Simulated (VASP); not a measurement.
HgTe:

```
Hg Te
1.0
     4.64244    0.00600   -0.00079
    -2.31603    3.97189   -0.01288
    -0.00177   -0.03433   10.34840
Hg Te
3 3
Direct
  0.29206 0.28048 0.99477
  0.99329 0.68827 0.65326
  0.72694 0.97788 0.33837
  0.48695 0.47550 0.47800
  0.99824 0.51832 0.17566
  0.49915 0.98264 0.83729
```

Base run:

- Program: VASP 6.6.1
- Functional: PBEsol
- Potentials or basis: VASP PAW PBE potentials, release 64 (Hg, Te)
- Cutoff: 520 eV
- k mesh: 4 × 4 × 2
- Occupations: gaussian, width 0.02 eV
- Spin: no spin polarisation

Its results: band gap on the k mesh 0.32 eV, indirect (least direct gap 0.94 eV); pressure 0.7 GPa; largest force 2.609 eV/Å.

Problem. The run is repeated on the same cell with these changes: k mesh from 4 × 4 × 2 to 1 × 1 × 1. What comes out?

Solution. Band gap on the k mesh 0.71 eV; pressure 18.9 GPa; largest force 2.880 eV/Å.

Caveats: some runs use coarse meshes; the PAW data sets were made with another functional, which shifts forces and pressure a little; spin-orbit coupling is left out, which moves the levels of the heavy elements.

A k mesh can miss the band edges.

Timing: of two timed runs behind this (PBEsol single point; inputs of 6 atoms), the shorter needed 18 s of wall time and the longer 4.6 min, on one MPI rank of AMD EPYC 7571 or Intel Xeon 6975P-C. Launch command of the longer: `mpirun -np 1 vasp_std > vasp.out`. The hosts were shared with other jobs.
